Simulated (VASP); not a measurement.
# Zn6GaO8 (a cell with a defect) in VASP: notebook, part 2 of 2

VASP 6.6.1. Earlier steps stand in the parts before.

## (3) Single point, PBE

Input file INCAR:

```
ALGO = Normal
EDIFF = 1E-7
ENCUT = 520
GGA = PE
ISIF = 2
ISMEAR = -1
LASPH = T
LCHARG = F
LREAL = Auto
LWAVE = F
NBANDS = 80
NELECT = 132.0
NELM = 100
PREC = Accurate
SIGMA = 0.05
```

Input file KPOINTS:

```
k-points
0
Gamma
  2 2 2
```

Input file POSCAR:

```
Zn6GaO8
1.0
   -3.2049000000     -5.5510500000      0.0000000000
    4.8073500000     -2.7755250000      0.0000000000
    0.0000000000      0.0000000000      5.1216000000
Zn O Ga
6 8 1
Direct
    0.5080760435      0.3330106840     -0.0178881600
    0.4923622015      0.6758154949      0.4998133396
    0.2417890180      0.8295973091     -0.0236158622
   -0.0104735563      0.6603861377      0.5094917604
    0.7585412137      0.8339261206      0.0035522102
    0.7491060644      0.1688187933      0.5079262340
    0.4856608376      0.3345937821      0.3834899250
    0.5020073878      0.6701308365      0.8861428069
    0.2388350028      0.8469175950      0.3806857232
    0.2570668093      0.1649296217      0.9006318338
   -0.0107931185      0.3378770288      0.3844618869
   -0.0038306472      0.6684941098      0.8814901593
    0.7439585845      0.8356212607      0.3825593565
    0.7442869223      0.1564367390      0.8808948376
    0.2315068524      0.1784717799      0.4213195095
```

Potentials or basis: VASP PAW PBE potentials, release 64 (Zn, O, Ga_d).

Run with:

```sh
cat potpaw_PBE.64/Zn/POTCAR potpaw_PBE.64/O/POTCAR potpaw_PBE.64/Ga_d/POTCAR > POTCAR
mpirun -np 1 vasp_std > vasp.out
```

OUTCAR:

```text
EDIFF = 1E-7
   ENCUT = 520
   GGA = PE
   ISIF = 2
   ISMEAR = -1
   LASPH = T
   LREAL = Auto
   NELECT = 132.0
   NELM = 100
   PREC = Accurate

 ion  position               nearest neighbor table
   1  0.508  0.333  0.982-  14 1.88  10 1.91   8 1.94   7 2.06   6 3.02
   2  0.492  0.676  0.500-  13 1.94   9 1.98   8 1.98   7 1.99   3 3.04
   3  0.242  0.830  0.976-  12 1.87  10 1.90   8 1.94   9 2.07   4 3.04   2 3.04
   4  0.990  0.660  0.509-  11 1.90  12 1.91  13 1.96   9 2.02   3 3.04
   5  0.759  0.834  0.004-  12 1.89  14 1.90  13 1.94   8 1.97
   6  0.749  0.169  0.508-  11 1.91  14 1.91  13 1.96   7 2.03   1 3.02
   7  0.486  0.335  0.383-  15 1.86   2 1.99   6 2.03   1 2.06
   8  0.502  0.670  0.886-   1 1.94   3 1.94   5 1.97   2 1.98
   9  0.239  0.847  0.381-  15 1.85   2 1.98   4 2.02   3 2.07
  10  0.257  0.165  0.901-   3 1.90   1 1.91
  11  0.989  0.338  0.384-  15 1.80   4 1.90   6 1.91
  12  0.996  0.668  0.881-   3 1.87   5 1.89   4 1.91
  13  0.744  0.836  0.383-   2 1.94   5 1.94   6 1.96   4 1.96
[... 854 lines left out ...]

  FORCE on cell =-STRESS in cart. coord.  units (eV):
  Direction    XX          YY          ZZ          XY          YZ          ZX
  --------------------------------------------------------------------------------------
  -------------------------------------------------------------------------------------
  Total        1.3345473      1.3367666     -1.0638779     -0.2269851      0.8204248      1.5123983
  in kB       11.7332761     11.7527873     -9.3535636     -1.9956422      7.2131354     13.2969331
  external PRESSURE =       4.7108333 kB  Pullay stress =       0.0000000 kB

 VOLUME and BASIS-vectors are now :
 -----------------------------------------------------------------------------
  energy-cutoff  :      520.00
  volume of cell :      182.23
      direct lattice vectors                 reciprocal lattice vectors
    -3.204900000 -5.551050000  0.000000000    -0.078005554 -0.135109574  0.000000000
     4.807350000 -2.775525000  0.000000000     0.156011108 -0.090073049  0.000000000
     0.000000000  0.000000000  5.121600000     0.000000000  0.000000000  0.195251484

 POSITION                                       TOTAL-FORCE (eV/Angst)
 -----------------------------------------------------------------------------------
     -0.02743     -3.74463      5.02998         0.058364      0.108556      0.086011
      1.67091     -4.60887      2.55984        -0.013072     -0.001686      0.020648
      3.21326     -3.64475      5.00065         0.072150     -0.041623      0.101055
      0.00337     -7.32583      2.60941         0.000421     -0.010027     -0.064078
      1.57793     -6.52528      0.01819         0.010808      0.040654     -0.008648
     -1.58924     -4.62689      2.60140         0.011490     -0.006768     -0.050838
      0.05201     -3.62460      1.96408        -0.018262      0.012351     -0.069467
      1.61267     -4.64663      4.53847         0.017964      0.012190      0.012519
      3.30599     -3.67643      1.94972         0.012235     -0.025693     -0.079886
     -0.03100     -1.88476      4.61268         0.045085      0.040852     -0.768975
     -1.54602     -6.42892      1.96906        -0.104444     -0.059912     -0.133896
      0.02106     -7.38521      4.51464        -0.044515      0.001137     -0.001437
      1.63281     -6.44904      1.95932         0.007503     -0.003154     -0.001744
     -1.63332     -4.56577      4.51159         0.036028     -0.033630      0.006889
      0.11602     -1.78046      2.15783        -0.091758     -0.033247      0.951849
 -----------------------------------------------------------------------------------
    total drift:                               -0.012072      0.001652     -0.008878

  FREE ENERGIE OF THE ION-ELECTRON SYSTEM (eV)
  ---------------------------------------------------
  free  energy   TOTEN  =       -69.1357563456 eV

  energy  without entropy=      -69.0793743506  energy(sigma->0) =      -69.10756535
```

OSZICAR:

```text
N       E                     dE             d eps       ncg     rms          rms(c)
DAV:   1     0.173253356373E+04    0.17325E+04   -0.60262E+04  1336   0.248E+03
DAV:   2     0.307062641403E+03   -0.14255E+04   -0.13385E+04  1280   0.686E+02
[... 14 lines left out ...]
DAV:  17    -0.691357470970E+02   -0.18132E-06   -0.56624E-05  1544   0.110E-01    0.184E-02
DAV:  18    -0.691357558029E+02   -0.87059E-05   -0.69674E-05  2024   0.914E-02    0.144E-02
DAV:  19    -0.691357564170E+02   -0.61407E-06   -0.22719E-05  1592   0.513E-02    0.849E-03
DAV:  20    -0.691357563592E+02    0.57818E-07   -0.44285E-06  1552   0.181E-02    0.436E-03
DAV:  21    -0.691357563075E+02    0.51710E-07   -0.10362E-06  1712   0.152E-02    0.171E-03
DAV:  22    -0.691357563456E+02   -0.38133E-07   -0.36636E-07  1232   0.647E-03
   1 F= -.69135756E+02 E0= -.69107565E+02  d E =-.563820E-01
```

Run time: 2.6 min. Hardware: 1 thread of Intel Xeon 6975P-C (Granite Rapids), shared host; peak memory 0.3 GiB.

Results:

| Property | Result |
| --- | --- |
| Free energy | -69.1358 eV |
| Largest force | 0.957 eV/Å |

Forces in eV/Å, atoms in the order of the input:
```
Zn   0.058  0.109  0.086
Zn  -0.013 -0.002  0.021
Zn   0.072 -0.042  0.101
Zn   0.000 -0.010 -0.064
Zn   0.011  0.041 -0.009
Zn   0.011 -0.007 -0.051
O   -0.018  0.012 -0.069
O    0.018  0.012  0.013
O    0.012 -0.026 -0.080
O    0.045  0.041 -0.769
O   -0.104 -0.060 -0.134
O   -0.045  0.001 -0.001
O    0.008 -0.003 -0.002
O    0.036 -0.034  0.007
Ga  -0.092 -0.033  0.952
```

Levels at points of the mesh, in eV from the Fermi level:
```tsv
k point	band 63	band 64	band 65	band 66	band 67	band 68	band 69	band 70
(0.00, 0.00, 0.00)	-0.54	-0.32	0.16	0.31	0.34	1.70	5.48	6.57
(0.50, 0.00, 0.00)	-0.39	-0.28	-0.12	0.01	0.13	3.35	4.00	6.59
(0.00, 0.50, 0.00)	-0.43	-0.21	-0.18	-0.12	0.04	3.87	4.06	6.07
(0.50, 0.50, 0.00)	-0.54	-0.41	-0.29	-0.19	-0.08	4.52	4.95	5.31
(0.00, 0.00, 0.50)	-0.50	-0.42	-0.40	0.19	0.23	3.72	4.81	6.19
(0.50, 0.00, 0.50)	-0.69	-0.60	-0.27	-0.20	-0.08	4.63	5.32	5.53
(0.00, 0.50, 0.50)	-0.73	-0.66	-0.51	-0.35	-0.05	4.86	5.29	5.78
(0.50, 0.50, 0.50)	-0.84	-0.66	-0.54	-0.29	-0.24	5.36	5.74	6.10
```

Caveat: the k points lie up to 0.61 Å⁻¹ apart, too coarse for converged energies and pressures of a metal; the cell carries a net charge on a neutralising background, which shifts energy and pressure; the cell is charged against a uniform background, so pressure and absolute levels hang on convention.

## (4) Single point, PBE

Input file INCAR:

```
SYSTEM = Zn6GaO8
ALGO = Normal
EDIFF = 1E-7
ENCUT = 520
GGA = PE
ISIF = 2
ISMEAR = -1
LASPH = .True.
LCHARG = .False.
LREAL = Auto
LWAVE = .False.
NBANDS = 80
NELECT = 132.0
NELM = 100
PREC = Accurate
SIGMA = 0.05
```

Input file KPOINTS:

```
k-points
0
Gamma
  2 2 2
  0 0 0
```

Input file POSCAR:

```
Zn6GaO8
1.0
   -3.2049000000     -5.5510500000      0.0000000000
    4.8073500000     -2.7755250000      0.0000000000
    0.0000000000      0.0000000000      5.1216000000
Zn O Ga
6 8 1
Direct
    0.5145342688      0.3380720934     -0.0235602156
    0.4897333795      0.6770223737      0.4937314511
    0.2400069552      0.8228055562     -0.0305711106
   -0.0107076225      0.6630549348      0.5064561856
    0.7562814982      0.8357437203      0.0005222977
    0.7459673458      0.1690616965      0.5042838176
    0.4851189523      0.3368067085      0.3864050297
    0.5014721017      0.6720124265      0.8808177132
    0.2360623938      0.8469024235      0.3840391674
    0.2545703312      0.1673151433      0.9607755389
   -0.0162795920      0.3413205894      0.3882429319
   -0.0077216290      0.6687002093      0.8777171197
    0.7425952115      0.8368956688      0.3781859185
    0.7450857399      0.1563591766      0.8760641206
    0.2259372319      0.1827121459      0.3386236723
```

Run with:

```sh
cat potpaw_PBE.64/Zn/POTCAR potpaw_PBE.64/O/POTCAR potpaw_PBE.64/Ga_d/POTCAR > POTCAR
mpirun -np 1 vasp_std > vasp.out
```

Wall time 2.8 min (1 thread of Intel Xeon 6975P-C (Granite Rapids), shared host); peak memory 0.3 GiB.

Results (log left out):

- Free energy: -69.2512 eV
- Largest force: 0.103 eV/Å

Forces on the atoms (eV/Å):
```
Zn   0.003 -0.023  0.029
Zn   0.010  0.005  0.009
Zn  -0.029 -0.017  0.013
Zn   0.032 -0.022 -0.027
Zn  -0.006  0.033  0.020
Zn   0.026  0.039 -0.027
O    0.008  0.016  0.019
O    0.004 -0.030 -0.007
O    0.014  0.019  0.019
O    0.045  0.022 -0.001
O   -0.035 -0.006 -0.031
O   -0.087  0.038  0.030
O    0.012 -0.001  0.019
O   -0.022 -0.096  0.029
Ga   0.024  0.022 -0.095
```

Levels at points of the mesh, in eV from the Fermi level:
| k point | band 64 | band 65 | band 66 | band 67 | band 68 | band 69 |
| --- | --- | --- | --- | --- | --- | --- |
| (0.00, 0.00, 0.00) | -0.32 | 0.17 | 0.30 | 0.34 | 1.93 | 5.76 |
| (0.50, 0.00, 0.00) | -0.31 | -0.16 | 0.03 | 0.15 | 3.64 | 4.16 |
| (0.00, 0.50, 0.00) | -0.24 | -0.17 | -0.08 | 0.02 | 4.13 | 4.28 |
| (0.50, 0.50, 0.00) | -0.46 | -0.31 | -0.10 | -0.09 | 5.05 | 5.05 |
| (0.00, 0.00, 0.50) | -0.34 | -0.32 | 0.15 | 0.17 | 3.90 | 4.81 |
| (0.50, 0.00, 0.50) | -0.53 | -0.29 | -0.21 | -0.06 | 4.87 | 5.41 |
| (0.00, 0.50, 0.50) | -0.55 | -0.49 | -0.21 | -0.11 | 5.11 | 5.37 |
| (0.50, 0.50, 0.50) | -0.64 | -0.47 | -0.28 | -0.23 | 5.71 | 5.88 |

Caveat: the k points lie up to 0.61 Å⁻¹ apart, too coarse for converged energies and pressures of a metal; the cell carries a net charge on a neutralising background, which shifts energy and pressure; the cell is charged against a uniform background, so pressure and absolute levels hang on convention.

## (5) Single point, PBE

Input file INCAR:

```
PREC = Accurate
ENCUT = 520
EDIFF = 1E-6
ISMEAR = -1
SIGMA = 0.05
LREAL = Auto
LASPH = True
NELM = 100
ALGO = Normal
ISIF = 2
LWAVE = False
LCHARG = False
GGA = PE
NBANDS = 80
NELECT = 132.0
```

Input file KPOINTS:

```
regular mesh
0
Gamma
  2 2 2
```

Input file POSCAR:

```
Zn6GaO8
1.0
   -3.2049000000     -5.5510500000      0.0000000000
    4.8073500000     -2.7755250000      0.0000000000
    0.0000000000      0.0000000000      5.1216000000
Zn O Ga
6 8 1
Direct
    0.5325588477      0.3286265512     -0.0120464308
    0.4767873406      0.6842927492      0.4912884645
    0.2553692556      0.8127700141     -0.0290514683
   -0.0158401802      0.6734522775      0.5115276476
    0.7677903999      0.8269070179      0.0052469931
    0.7259165435      0.1769719139      0.5099324430
    0.4639680899      0.3438826653      0.3794808263
    0.5153494788      0.6617977773      0.8764048344
    0.2241026214      0.8605496774      0.3748270072
    0.2687373309      0.1596356146      0.9389280694
   -0.0406977183      0.3549916030      0.3730517807
    0.0053524439      0.6583616852      0.8820333490
    0.7333380737      0.8441000120      0.3822897142
    0.7652243303      0.1510051184      0.8801030928
    0.1992569656      0.1971985916      0.2984948063
```

Run with:

```sh
cat potpaw_PBE.64/Zn/POTCAR potpaw_PBE.64/O/POTCAR potpaw_PBE.64/Ga_d/POTCAR > POTCAR
mpirun -np 1 vasp_std > vasp.out
```

It took 2.6 min on 1 thread of Intel Xeon 6975P-C (Granite Rapids), shared host; peak memory 0.3 GiB.

Results (log left out):

```
Free energy   : -69.1611 eV
Largest force : 0.427 eV/Å
```

Forces in eV/Å, atoms in the order of the input:
```
Zn   0.105  0.044 -0.070
Zn  -0.011 -0.017  0.007
Zn   0.062  0.017 -0.033
Zn  -0.018  0.049 -0.074
Zn   0.049  0.026 -0.031
Zn  -0.027 -0.042 -0.108
O   -0.051 -0.040  0.045
O    0.062  0.005 -0.001
O   -0.052 -0.007  0.063
O    0.136  0.074  0.062
O   -0.106 -0.055 -0.089
O    0.004  0.067 -0.029
O   -0.022  0.002 -0.040
O    0.050  0.018 -0.064
Ga  -0.182 -0.140  0.360
```

Levels at points of the mesh, in eV from the Fermi level:
```
           k point  band 62  band 63  band 64  band 65  band 66  band 67  band 68  band 69  band 70  band 71
(0.00, 0.00, 0.00)    -0.57    -0.45    -0.30     0.20     0.28     0.34     1.87     5.83     6.53     6.78
(0.50, 0.00, 0.00)    -0.83    -0.56    -0.23    -0.15     0.03     0.20     3.65     4.09     6.90     7.49
(0.00, 0.50, 0.00)    -0.57    -0.40    -0.25    -0.17    -0.04     0.02     4.04     4.22     6.30     6.86
(0.50, 0.50, 0.00)    -0.61    -0.45    -0.42    -0.30    -0.11    -0.06     4.91     5.17     5.32     5.79
(0.00, 0.00, 0.50)    -0.58    -0.46    -0.35    -0.31     0.11     0.15     3.87     4.71     6.15     6.69
(0.50, 0.00, 0.50)    -0.67    -0.64    -0.54    -0.29    -0.28    -0.14     4.90     5.33     5.57     6.19
(0.00, 0.50, 0.50)    -0.70    -0.66    -0.57    -0.51    -0.29    -0.11     5.03     5.28     5.62     6.17
(0.50, 0.50, 0.50)    -0.81    -0.72    -0.66    -0.48    -0.37    -0.28     5.68     5.90     6.15     6.31
```

Caveat: the k points lie up to 0.61 Å⁻¹ apart, too coarse for converged energies and pressures of a metal; the cell carries a net charge on a neutralising background, which shifts energy and pressure; the cell is charged against a uniform background, so pressure and absolute levels hang on convention.
